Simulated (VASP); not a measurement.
A run of VASP 6.6.1:

File INCAR:

```
SYSTEM = C
ALGO     = Normal         ! electronic algorithm
EDIFF    = 1E-6           ! SCF threshold, eV
ENCUT    = 520            ! plane-wave cutoff, eV
GGA      = PE             ! functional
GGA_COMPAT= .False.      
ISIF     = 2              ! what is computed and relaxed
ISMEAR   = 0              ! smearing method
ISPIN    = 2              ! spin polarisation
LASPH    = .True.         ! aspherical terms in the spheres
LCHARG   = .True.         ! write CHGCAR
LELF     = .True.         ! ELF
LORBIT   = 11             ! projections on sites
LREAL    = .False.        ! projectors in reciprocal space
LVHAR    = .True.       
LWAVE    = .False.        ! write WAVECAR
MAGMOM   = 2              ! initial moments
NBANDS   = 12             ! bands
NELM     = 200            ! most SCF steps
NUPDOWN  = 2.0            ! fixed moment
PREC     = Accurate       ! precision mode
SIGMA    = 0.01           ! smearing width, eV
```

File KPOINTS:

```
k-points
0
Gamma
  2 2 2
  0 0 0
```

POSCAR

```
C
1.0
    6.0000000000      0.0000000000      0.0000000000
    0.0000000000      6.3000000000      0.0000000000
    0.0000000000      0.0000000000      6.6000000000
C
1
Direct
    0.0000000000      0.0000000000      0.0000000000
```

Potentials or basis: VASP PAW PBE potentials, release 64 (C).

Command:

```bash
$ cat potpaw_PBE.64/C/POTCAR > POTCAR
$ mpirun -np 1 vasp_std > vasp.out
```

Hardware: 1 thread of Intel(R) Xeon(R) Platinum 8375C CPU @ 2.90GHz (Ice Lake) (shared host).

Question: Estimate the wall time of this run.

Answer: Wall time 56 s on 1 thread of Intel(R) Xeon(R) Platinum 8375C CPU @ 2.90GHz (Ice Lake), with other jobs on the host, peak memory 0.4 GiB. Counts: scf iterations 21, k points 8.
